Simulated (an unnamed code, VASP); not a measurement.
**Two plane-wave programs on CsBe3Ag**

```xyz
5
Lattice="4.7203 0.0000 0.0000 0.0000 4.7203 0.0000 0.0000 0.0000 4.7203" Properties=species:S:1:pos:R:3 pbc="T T T"
Cs    0.0000    0.0000    0.0000
Be    0.0000    2.3601    2.3601
Be    2.3601    0.0000    2.3601
Be    2.3601    2.3601    0.0000
Ag    2.3601    2.3601    2.3601
```

Change from the starting cell: species swapped into the TlCuCl3 type (Pm-3m, No. 221).

Alike in both runs: functional PBE; k mesh 8 × 8 × 8; occupations gaussian, width 0.02 eV; no spin polarisation.

The unnamed code relaxed the structure, and its values are those at the end. VASP's run is a single point on that final structure, the one shown.

```csv
,VASP,unnamed code
version,VASP 6.6.1,unnamed code
potentials or method,"VASP PAW PBE potentials, release 64 (Cs_sv, Be, Ag)","scalar-relativistic, plane waves, PAW"
plane-wave cutoff (eV),520,420
valence electrons in the cell,26,34
```

```csv
,VASP,unnamed code,unnamed code less VASP
gap on the k mesh at the Fermi level (eV),none,none,-
pressure (GPa),0.0,0.0,-0.05
```

A gap of «none» marks a metal or a gap that the smearing closes. The functional is the same, so the differences come from potentials, cutoffs and numerics. VASP's potentials hold 26 valence electrons a cell and the unnamed code's 34, so a difference there can come from the potentials and not from the codes.

Spin-orbit coupling is off throughout.

Cost of the runs:

|  | unnamed code | VASP |
| --- | --- | --- |
| wall time | 7.9 s | not given |
| run on | 1 thread | 1 core |
| processor | Intel Xeon 6975P-C (Granite Rapids) | Intel Xeon 6975P-C (Granite Rapids) |
| launch command | `dft run input.yaml --threads 1 --pin off --max-ram 2560MiB --backend cpu --events-out ev --progress --plain --runs-dir out` | `mpirun -np 1 vasp_std > vasp.out` |

Each time is that of a single run on a shared host, so it is rough. The unnamed code's time covers its whole relaxation, of 3 steps. The unnamed code was a development build. These times show the scale of the cost.
